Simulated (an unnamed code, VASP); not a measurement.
## One calculation of Li2Se, two programs

```xyz
3
Lattice="0.0000 3.0420 3.0420 3.0420 0.0000 3.0420 3.0420 3.0420 0.0000" Properties=species:S:1:pos:R:3 pbc="T T T"
Se    0.0000    0.0000    0.0000
Li    4.5630    4.5630    4.5630
Li    1.5210    1.5210    1.5210
```

Change from the starting cell: volume scaled by 1.04.

Alike in both runs: task single point; functional PBEsol; k mesh 8 × 8 × 8; occupations fermi-dirac, width 0.05 eV; no spin polarisation.

```csv
,VASP,unnamed code
version,VASP 6.6.1,unnamed code
potentials or method,"VASP PAW PBE potentials, release 64 (Se, Li_sv), cutoff 750 eV","all-electron LAPW, scalar-relativistic"
```

VASP gave:

| Quantity | Value |
| --- | --- |
| gap on the k mesh at the Fermi level (eV) | 2.86 |
| least direct gap on the mesh (eV) | 3.08 |
| pressure (GPa) | -2.1 |

Q: Which values does the unnamed code return?

A: gap on the k mesh at the Fermi level (eV): 2.87; least direct gap on the mesh (eV): 3.08; pressure (GPa): -2.1.

VASP's potentials were made for PBE, not for PBEsol. The unnamed code ran all-electron here, and VASP with PAW potentials.

Cost of the runs:

- unnamed code: 2.2 s of wall time on 2 threads of an Arm Neoverse V2, started by `dft run input.yaml --threads 2 --pin off --max-ram 8192MiB --backend cpu --events-out ev --progress --plain --runs-dir out`.

Each time is that of a single run on a shared host, so it is rough. A run may also have computed things that aren't shown. The unnamed code was a development build.
